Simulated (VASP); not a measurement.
Input of a VASP 6.6.1 run:

INCAR

```
SYSTEM = PtSe
PREC = Accurate
ENCUT = 520
EDIFF = 1E-7
ISMEAR = -1
SIGMA = 0.05
LREAL = .False.
LASPH = .True.
NELM = 80
ALGO = Normal
ISIF = 2
LWAVE = .False.
LCHARG = .True.
GGA = PE
LELF = .True.
LVHAR = .True.
NBANDS = 15
```

KPOINTS

```
Automatic mesh
0
Gamma
  8 8 8
  0 0 0
```

POSCAR

```
PtSe
1.0
    0.0000000000      2.7984111300      2.7984111300
    2.7984111300      0.0000000000      2.7984111300
    2.7984111300      2.7984111300      0.0000000000
Pt Se
1 1
Direct
    0.5043330000      0.4922040000      0.4999620000
    0.0043530000      0.0066350000      0.0002780000
```

Potentials or basis: VASP PAW PBE potentials, release 64 (Pt, Se).

Launch:

```sh
$ cat potpaw_PBE.64/Pt/POTCAR potpaw_PBE.64/Se/POTCAR > POTCAR
$ mpirun -np 1 vasp_std > vasp.out
```

Task: Predict the band gap on the k mesh.

Result: Zero (band 8 reaches 7.39 eV, above the bottom of band 9 at 3.99 eV).

Task: Estimate the largest force.

Result: 0.084 eV/Å.

Task: Predict the pressure.

Result: -14.5 GPa.

Stress tensor (GPa, compression positive):
```
-14.43   0.00   0.01
  0.00 -14.53   0.00
  0.01   0.00 -14.43
```

Caveat: the cell differs from its parent crystal (atoms moved at random); spin-orbit coupling is left out, which moves the levels of the heavy elements.

Run time: the PBE single point behind this (2 atoms in its input) took 2.7 min of wall time on one MPI rank of Intel Xeon Platinum 8259CL (Skylake/Cascade Lake). The host was shared with other jobs.
